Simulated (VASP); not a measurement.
Write the native input for VASP 6.6.1 that does the following.

* Task: single point
* Functional: PBE
* Potentials or basis: VASP PAW PBE potentials, release 64 (Nb_sv, Sn_d)
* Cutoff: 400 eV
* k mesh: 8 × 8 × 8
* Occupations: gaussian, width 0.1 eV
* Spin: no spin polarisation
* Dipole correction: no
* k mesh for the DOS: 12 × 12 × 12
* Occupations for the DOS: tetrahedron
* Further INCAR settings: ALGO = Normal; EDIFF = 1e-06

The system is Nb3Sn.

```
Nb Sn
1.0
     5.31914    0.00000    0.00000
     0.00000    5.31914    0.00000
     0.00000    0.00000    5.31914
Nb Sn
6 2
Direct
  0.25000 0.00000 0.50000
  0.50000 0.75000 0.00000
  0.75000 0.00000 0.50000
  0.50000 0.25000 0.00000
  0.00000 0.50000 0.75000
  0.00000 0.50000 0.25000
  0.00000 0.00000 0.00000
  0.50000 0.50000 0.50000
```

One way to write it, as run:

POSCAR

```
Nb3Sn
1.0
    5.3191375740      0.0000000000      0.0000000000
    0.0000000000      5.3191375740      0.0000000000
    0.0000000000      0.0000000000      5.3191375740
Nb Sn
6 2
Direct
    0.2500000000      0.0000000000      0.5000000000
    0.5000000000      0.7500000000      0.0000000000
    0.7500000000      0.0000000000      0.5000000000
    0.5000000000      0.2500000000      0.0000000000
    0.0000000000      0.5000000000      0.7500000000
    0.0000000000      0.5000000000      0.2500000000
    0.0000000000      0.0000000000      0.0000000000
    0.5000000000      0.5000000000      0.5000000000
```

INCAR.step1

```
  PREC = Accurate
  ENCUT = 400
  EDIFF = 1E-6
  ISMEAR = 0
  SIGMA = 0.1
  LREAL = False
  LASPH = True
  NELM = 120
  ALGO = Normal
  ISIF = 2
  LWAVE = False
  LCHARG = True
  LMAXMIX = 4
  GGA = PE
  NBANDS = 63
  GGA_COMPAT = False
  NEDOS = 2001
  LORBIT = 11
```

KPOINTS.step1

```
regular mesh
0
Gamma
  8 8 8
```

INCAR.step2

```
  PREC = Accurate
  ENCUT = 400
  EDIFF = 1E-6
  ISMEAR = -5
  SIGMA = 0.1
  LREAL = False
  LASPH = True
  NELM = 120
  ALGO = Normal
  ISIF = 2
  LWAVE = False
  LCHARG = False
  LMAXMIX = 4
  GGA = PE
  LORBIT = 11
  NEDOS = 2001
  ICHARG = 11
  GGA_COMPAT = False
```

KPOINTS.step2

```
regular mesh
0
Gamma
  12 12 12
```

Potentials or basis: VASP PAW PBE potentials, release 64 (Nb_sv, Sn_d).

Launch:

```sh
$ cat potpaw_PBE.64/Nb_sv/POTCAR potpaw_PBE.64/Sn_d/POTCAR > POTCAR
$ cp INCAR.step1 INCAR
$ cp KPOINTS.step1 KPOINTS
$ mpirun -np 1 vasp_std > vasp.out
$ cp INCAR.step2 INCAR
$ cp KPOINTS.step2 KPOINTS
$ mpirun -np 1 vasp_std > vasp.out
```

It gave:

```json
{
 "Valence electrons inside the program's atomic spheres": "Nb 10.69; Sn 12.56"
}
```

It took 21 min on 1 thread of Oxide Virtual Turin-like Processor (shared host), peak memory 0.45 GiB.
